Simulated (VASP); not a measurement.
## Be: single point with PBE

The system is Be.

```
Be
1.0
     3.00104    1.73265    2.10228
    -3.00104    1.73265    2.10228
     0.00000   -3.46531    2.10228
Be
8
Cartesian
  1.8370 0.0000 3.1534
  1.1638 1.7327 2.1023
  0.0000 0.0000 1.5765
  -0.9185 -1.5908 3.1534
  -0.9185 1.5908 3.1534
  0.0000 0.0000 4.7303
  -2.0824 0.1416 2.1023
  0.9186 -1.8742 2.1023
```

- Program: VASP 6.6.1
- Task: single point
- Functional: PBE
- Potentials or basis: VASP PAW PBE potentials, release 64 (Be)
- Cutoff: 520 eV
- k mesh: 10 × 10 × 10
- Occupations: fermi-dirac, width 0.15 eV
- Spin: no spin polarisation

```yaml
Pressure: 0.1 GPa
Largest_force: 0.003 eV/Å
Band_gap_on_the_k_mesh: zero (bands 8 and 9 overlap by 2.49 eV)
```

Forces on the atoms (eV/Å):
```
Be  -0.002  0.000  0.000
Be   0.003  0.000  0.000
Be   0.000  0.000  0.000
Be   0.001  0.002  0.000
Be   0.001 -0.002  0.000
Be   0.000  0.000  0.000
Be  -0.002  0.003  0.000
Be  -0.002 -0.003  0.000
```

Levels at points of the mesh, in eV from the Fermi level:
```
           k point  band 5  band 6  band 7  band 8  band 9  band 10  band 11  band 12
(0.00, 0.00, 0.00)   -3.46   -3.46   -3.21    0.28    0.28     0.69     0.69     4.49
(0.50, 0.00, 0.00)   -3.04   -3.03   -2.53   -2.53    0.76     0.76     4.15     4.15
(0.50, 0.50, 0.00)   -3.51   -2.10   -1.53   -1.16    0.64     1.53     1.97     3.88
(0.50, 0.50, 0.50)   -5.93   -5.93   -4.64   -4.64    7.09     7.09     7.09     7.09
```

Run time: 42 s on 1 thread of Intel(R) Xeon(R) 6975P-C (Granite Rapids), with other jobs on the host, peak memory 0.22 GiB.
